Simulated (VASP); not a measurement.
A run of VASP 6.6.1 is set up as follows.

INCAR

```
  ALGO = Normal
  EDIFF = 1E-7
  EDIFFG = -0.08
  ENCUT = 600
  GGA = PE
  GGA_COMPAT = False
  IBRION = 2
  ISIF = 3
  ISMEAR = 0
  LASPH = True
  LCHARG = False
  LREAL = False
  LWAVE = False
  NELM = 120
  NELMIN = 4
  NSW = 36
  PREC = Accurate
  SIGMA = 0.2
```

The input KPOINTS:

```
k-points
0
Gamma
  4 4 3
```

POSCAR

```
Mg2O5
1.0
    4.3816743000      0.0000000000      0.0000000000
   -2.1908371500      3.7946412500      0.0000000000
    0.0000000000      0.0000000000      5.0588867000
Mg O
2 5
Direct
    0.3333333300      0.6666666700      0.0000000000
    0.6666666700      0.3333333300      0.0000000000
    0.5000000000      0.0000000000      0.5000000000
    0.0000000000      0.5000000000      0.5000000000
    0.5000000000      0.5000000000      0.5000000000
    0.0000000000      0.0000000000      0.1534561300
    0.0000000000      0.0000000000      0.8465438700
```

Potentials or basis: VASP PAW PBE potentials, release 64 (Mg, O).

Command:

```sh
$ cat potpaw_PBE.64/Mg/POTCAR potpaw_PBE.64/O/POTCAR > POTCAR
$ mpirun -np 1 vasp_std > vasp.out
```

**Question.** Estimate the space group after relaxing (to 0.1 Å).

**Answer.** P6/mmm (No. 191).

**Question.** Estimate the band gap on the k mesh.

**Answer.** Zero (bands 17 and 18 overlap by 0.29 eV).

**Question.** Predict the relaxed volume.

**Answer.** 10.60 Å³/atom.

The path:
| step | energy change (eV) | largest force (eV/Å) | pressure (GPa) | volume (Å³) |
| --- | --- | --- | --- | --- |
| 1 | 0.0000 | 0.1698 | -11.71 | 84.11 |
| 2 | -0.8440 | 2.7628 | -1.89 | 73.78 |
| 3 | -0.9923 | 4.7041 | 4.87 | 69.64 |
| 4 | -1.3484 | 3.9715 | 7.04 | 67.46 |
| 5 | -2.3100 | 2.0138 | 17.66 | 60.99 |
| 6 | -2.6312 | 1.9128 | 73.97 | 48.45 |
| 7 | -2.8547 | 2.0081 | 32.73 | 56.01 |
| 8 | -3.0702 | 0.5233 | 48.95 | 52.21 |
| 9 | -3.4430 | 0.9181 | 52.64 | 51.47 |
| 10 | -3.7567 | 3.5559 | 66.28 | 49.74 |
| 11 | -4.5945 | 3.6030 | 59.12 | 51.06 |
| 12 | -6.6467 | 3.4858 | 42.59 | 55.02 |
| 13 | -8.6228 | 2.4076 | 26.23 | 62.85 |
| 14 | -8.6494 | 1.6180 | 24.45 | 64.97 |
| 15 | -9.2514 | 0.0836 | 13.32 | 68.22 |
| 16 | -9.4745 | 1.4392 | 5.26 | 71.47 |
| 17 | -9.4850 | 1.7406 | 3.53 | 72.32 |
| 18 | -9.4762 | 2.0441 | -0.86 | 73.43 |
| 19 | -9.5075 | 0.1564 | 1.43 | 72.81 |
| 20 | -9.5136 | 0.1266 | 1.04 | 73.16 |
| 21 | -9.5221 | 0.0315 | -0.10 | 74.20 |

Caveat: the k points lie up to 0.68 Å⁻¹ apart in the final cell; semilocal functionals underestimate gaps, and a narrow one can read as zero; a cell axis changed by over 15 % at a fixed basis, so the end point is rough.

Cost: the PBE cell relaxation behind this (7 atoms in its input) took 6.5 min of wall time on one MPI rank of Intel Xeon 8481C. The host was shared, so the time is rough.
